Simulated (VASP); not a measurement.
# Ca: relaxation of cell and atoms with LDA

Crystal: Ca.

```
Ca
1.0
     0.00000    2.79420    2.79420
     2.79420    0.00000    2.79420
     2.79420    2.79420    0.00000
Ca
1
Direct
  0.00000 0.00000 0.00000
```

```json
{"Program": "VASP 6.6.1", "Task": "relaxation of cell and atoms", "Functional": "LDA", "Potentials or basis": "VASP PAW LDA potentials, release 64 (Ca_sv)", "Cutoff": "500 eV", "k mesh": "10 × 10 × 10", "Occupations": "fermi-dirac, width 0.1 eV", "Spin": "no spin polarisation", "Dipole correction": "no", "Further INCAR settings": "ALGO = Normal; EDIFF = 1e-07; IBRION = 2; EDIFFG = -0.01; NSW = 80; ISIF = 3"}
```

The relaxed volume is 38.13 Å³/atom and the relaxed cell is a = 3.778 Å, b = 3.778 Å, c = 3.778 Å, α = 60.00°, β = 60.00°, γ = 60.00°. The space group after relaxing (to 0.1 Å) is Fm-3m (No. 225). The energy gained by relaxing is 40.0 meV/atom. The ionic steps are 4, the pressure after relaxing is 0.0 GPa and the band gap on the k mesh is zero (bands 5 and 6 overlap by 0.08 eV).

Step by step:
| step | energy change (eV) | largest force (eV/Å) | pressure (GPa) | volume (Å³) |
| --- | --- | --- | --- | --- |
| 1 | 0.0000 | 0.0000 | -2.12 | 43.63 |
| 2 | -0.0343 | 0.0000 | -0.90 | 40.09 |
| 3 | -0.0400 | 0.0000 | -0.10 | 38.33 |
| 4 | -0.0400 | 0.0000 | 0.00 | 38.13 |

Final structure:
```yaml
crystal:
  lattice:
    - [0.00000, 2.67141, 2.67141]
    - [2.67141, 0.00000, 2.67141]
    - [2.67141, 2.67141, 0.00000]
  atoms:
    - { symbol: Ca, position: [0.00000, 0.00000, 0.00000] }
```

Levels at points of the mesh, in eV from the Fermi level:
| k point | band 1 | band 2 | band 3 | band 4 | band 5 | band 6 | band 7 | band 8 | band 9 |
| --- | --- | --- | --- | --- | --- | --- | --- | --- | --- |
| (0.00, 0.00, 0.00) | -41.34 | -22.53 | -22.53 | -22.53 | -4.21 | 2.34 | 2.34 | 2.34 | 3.54 |
| (0.50, 0.00, 0.00) | -41.32 | -22.74 | -22.56 | -22.56 | -1.09 | -0.02 | 2.22 | 2.22 | 4.32 |
| (0.50, 0.50, 0.00) | -41.31 | -22.73 | -22.61 | -22.61 | -0.61 | 0.42 | 1.20 | 4.31 | 4.53 |

It used 92 s of CPU time on 1 thread of Intel Xeon 8481C, on a shared host.

LDA usually gives volumes a few per cent too small. Zero-point motion and thermal expansion aren't in these numbers.
